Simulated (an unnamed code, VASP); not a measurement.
## One calculation of AlRu, two programs

File POSCAR:

```
AlRu
1.0
    2.8420200000      0.0000000000      0.0000000000
    0.0000000000      2.8420200000      0.0000000000
    0.0000000000      0.0000000000      2.9168100000
Al Ru
1 1
Direct
    0.0000000000      0.0000000000      0.0000000000
    0.5000000000      0.5000000000      0.5000000000
```

INCAR.step1

```
SYSTEM = AlRu
PREC = Accurate
ENCUT = 520
ISMEAR = 0
SIGMA = 0.15
LREAL = .FALSE.
LASPH = .TRUE.
NELM = 60
NBANDS = 16
GGA = PE
ALGO = Normal
EDIFF = 1E-4
LWAVE = .TRUE.
LCHARG = .FALSE.
```

INCAR.step2

```
SYSTEM = AlRu
PREC = Accurate
ENCUT = 520
EDIFF = 1E-7
ISMEAR = 0
SIGMA = 0.15
LREAL = .FALSE.
LASPH = .TRUE.
NELM = 60
ALGO = Normal
ISIF = 2
LWAVE = .FALSE.
LCHARG = .FALSE.
METAGGA = R2SCAN
LMIXTAU = .TRUE.
NBANDS = 16
ISTART = 1
```

File KPOINTS:

```
regular mesh
0
G
  16 16 16
  0 0 0
```

Input for the unnamed code:

```yaml
crystal:
  lattice:
    - [2.84202, 0.0, 0.0]
    - [0.0, 2.84202, 0.0]
    - [0.0, 0.0, 2.91681]
  atoms:
    - { symbol: Al, position: [0.0, 0.0, 0.0] }
    - { symbol: Ru, position: [0.5, 0.5, 0.5] }
basis:
  ecutwfc: 500
kpoints:
  mp_grid: { grid: [16, 16, 16] }
hamiltonian:
  xc: r2scan
scf:
  occupations: { method: gaussian, width: 0.15 }
output:
  forces: true
  stress: true
  eigenvalues: true
```

Change from the starting cell: strain -0.050 along x and y, -0.025 along z, atoms carried along.

Alike in both runs: task single point; functional r2SCAN; k mesh 16 × 16 × 16; occupations gaussian, width 0.15 eV; no spin polarisation.

|  | VASP | unnamed code |
| --- | --- | --- |
| version | VASP 6.6.1 | unnamed code |
| potentials or method | VASP PAW PBE potentials, release 64 (Al, Ru_pv) | scalar-relativistic, plane waves, PAW |
| plane-wave cutoff (eV) | 520 | 500 |
| valence electrons in the cell | 17 | 19 |

|  | VASP | unnamed code | unnamed code less VASP |
| --- | --- | --- | --- |
| gap on the k mesh at the Fermi level (eV) | none | none | - |
| pressure (GPa) | 34.5 | 34.0 | -0.48 |
| traceless stress, the component that is largest in VASP (GPa) | -4.44 | -4.42 | +0.023 |

VASP's potentials were made for PBE, not for r2SCAN. A gap of «none» marks a metal or a gap that the smearing closes. Both programs put the cell under a high pressure, so it lies far from rest at this level. With one functional, cell and mesh, what is left measures potentials, basis and numerics. VASP's potentials hold 17 valence electrons a cell and the unnamed code's 19, so a difference there can come from the potentials and not from the codes.

Cost of the runs:

|  | unnamed code | VASP |
| --- | --- | --- |
| wall time | 7.1 s | not given |
| run on | 1 thread | 1 core |
| processor | Intel Xeon 6975P-C (Granite Rapids) | Intel Xeon 6975P-C (Granite Rapids) |
| launch command | `dft run input.yaml --threads 1 --pin off --max-ram 2560MiB --backend cpu --events-out ev --progress --plain --runs-dir out` | `mpirun -np 1 vasp_std > vasp.out` |

Each run was timed once on a shared host, so it is rough. A run may also have computed things that aren't shown. The unnamed code was a development build.
